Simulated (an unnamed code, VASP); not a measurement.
## Two plane-wave programs on Be3Te2Se

```
CELL_PARAMETERS angstrom
-1.94851 5.83936 2.74816
1.94851 -5.83936 2.74816
1.94851 5.83936 -2.74816
ATOMIC_POSITIONS crystal
Be 0.60628 0.76300 0.84328
Be 0.91972 0.76300 0.15672
Be 0.22495 0.72495 0.50000
Te 0.66451 0.99954 0.66497
Te 0.33457 0.99954 0.33503
Se 0.99997 0.99997 0.00000
```

Alike in both runs: task single point; functional PBE; k mesh 8 × 8 × 8; occupations gaussian, width 0.02 eV; no spin polarisation.

```csv
,VASP,unnamed code
version,VASP 6.6.1,unnamed code
potentials or method,"VASP PAW PBE potentials, release 64 (Be, Te, Se)","scalar-relativistic, plane waves, PAW"
plane-wave cutoff (eV),600,420
valence electrons in the cell,24,54
```

VASP gave:

| Quantity | Value |
| --- | --- |
| gap on the k mesh at the Fermi level (eV) | 1.94 |
| least direct gap on the mesh (eV) | 2.09 |

Task: What did the unnamed code give for the same quantities?

Result: gap on the k mesh at the Fermi level (eV): 1.95; least direct gap on the mesh (eV): 2.10.

The functional is the same, so the differences come from potentials, cutoffs and numerics. VASP's potentials hold 24 valence electrons a cell and the unnamed code's 54, so a difference there can come from the potentials and not from the codes.

Neither program's run includes spin-orbit coupling.

Time and hardware:

|  | VASP | unnamed code |
| --- | --- | --- |
| wall time | not given | 35 s |
| run on | 1 core | 1 thread |
| processor | virtual AMD Turin | Intel Xeon 6975P-C (Granite Rapids) |
| launch command | `mpirun -np 1 vasp_std > vasp.out` | `dft run input.yaml --threads 1 --pin off --max-ram 2560MiB --backend cpu --events-out ev --progress --plain --runs-dir out` |

Each run was timed once on a shared host, so it is rough. A time includes anything else that the run computed. The unnamed code was a development build.
